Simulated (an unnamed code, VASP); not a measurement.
# Cd3Se in VASP and in the unnamed code

```
Cd Se
1.0
    -2.01337    2.01337    6.00481
     2.01337   -2.01337    6.00481
     2.01337    2.01337   -6.00481
Cd Se
3 1
Direct
  0.50000 0.50000 0.00000
  0.25000 0.75000 0.50000
  0.75000 0.25000 0.50000
  0.00000 0.00000 0.00000
```

Alike in both runs: task single point; functional r2SCAN; k mesh 9 × 9 × 9; occupations fermi-dirac, width 0.05 eV; no spin polarisation.

```csv
,VASP,unnamed code
version,VASP 6.6.1,unnamed code
potentials or method,"VASP PAW PBE potentials, release 64 (Cd, Se)",unnamed-code PAW
plane-wave cutoff (eV),520,500
valence electrons in the cell,42,76
```

The unnamed code gave:

- gap on the k mesh at the Fermi level (eV): none
- pressure (GPa): -0.5
- traceless stress, the component that is largest in VASP (GPa): 1.29

Estimate VASP's values.

gap on the k mesh at the Fermi level (eV): none; pressure (GPa): -0.2; traceless stress, the component that is largest in VASP (GPa): 1.11.

VASP's potentials were made for PBE, not for r2SCAN. A gap of «none» marks a metal or a gap that the smearing closes. The functional is the same, so the differences come from potentials, cutoffs and numerics. VASP's potentials hold 42 valence electrons a cell and the unnamed code's 76, so a difference there can come from the potentials and not from the codes.

Cost of the runs:

|  | VASP | unnamed code |
| --- | --- | --- |
| wall time | not given | 24 s |
| run on | 1 core | 2 threads |
| processor | Intel Xeon 6975P-C (Granite Rapids) | Arm Neoverse V1 |
| launch command | `mpirun -np 1 vasp_std > vasp.out` | `dft run input.yaml --threads 2 --pin off --max-ram 5632MiB --backend cpu --events-out ev --progress --plain --runs-dir out` |

Each time is that of a single run on a shared host, so it is rough. A run may also have computed things that aren't shown. The unnamed code was a development build.
